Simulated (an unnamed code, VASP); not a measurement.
Two plane-wave programs on Cd

```
Cd
1.0
     2.67357    0.00000    0.00000
    -1.33679    2.31538    0.00000
     0.00000    0.00000    4.36637
Cd
2
Direct
  0.33333 0.66667 0.25000
  0.66667 0.33333 0.75000
```

Alike in both runs: task relaxation of cell and atoms; functional PBEsol; k mesh 12 × 12 × 4; occupations gaussian, width 0.1 eV; no spin polarisation.

|  | VASP | unnamed code |
| --- | --- | --- |
| version | VASP 6.6.1 | unnamed code |
| potentials or method | VASP PAW PBE potentials, release 64 (Cd) | scalar-relativistic, plane waves, PAW |
| plane-wave cutoff (eV) | 600 | 420 |
| valence electrons in the cell | 24 | 40 |

```tsv
	VASP	unnamed code	unnamed code less VASP
gap on the k mesh at the Fermi level, each at its own relaxed structure (eV)	none	none	-
relaxed volume (Å³/atom)	20.71	20.85	+0.142
relaxed length of the cell vector where the two differ most in proportion (Å)	2.999	3.014	+0.0152
```

VASP's potentials were made for PBE, not for PBEsol. A gap of «none» marks a metal or a gap that the smearing closes. VASP's potentials hold 24 valence electrons a cell and the unnamed code's 40, so a difference there can come from the potentials and not from the codes.

Noted on VASP's run: the volume moved by over 15 %.

Run times:

- unnamed code: 18 s of wall time on 1 thread of an Intel Xeon Platinum 8488C (Sapphire Rapids), started by `dft run input.yaml --threads 1 --pin off --max-ram 2560MiB --backend cpu --events-out ev --progress --plain --runs-dir out`.

Each time is that of a single run on a shared host, so it is rough. The unnamed code's time covers its whole relaxation, of 12 steps. The unnamed code was a development build. These times show the scale of the cost.
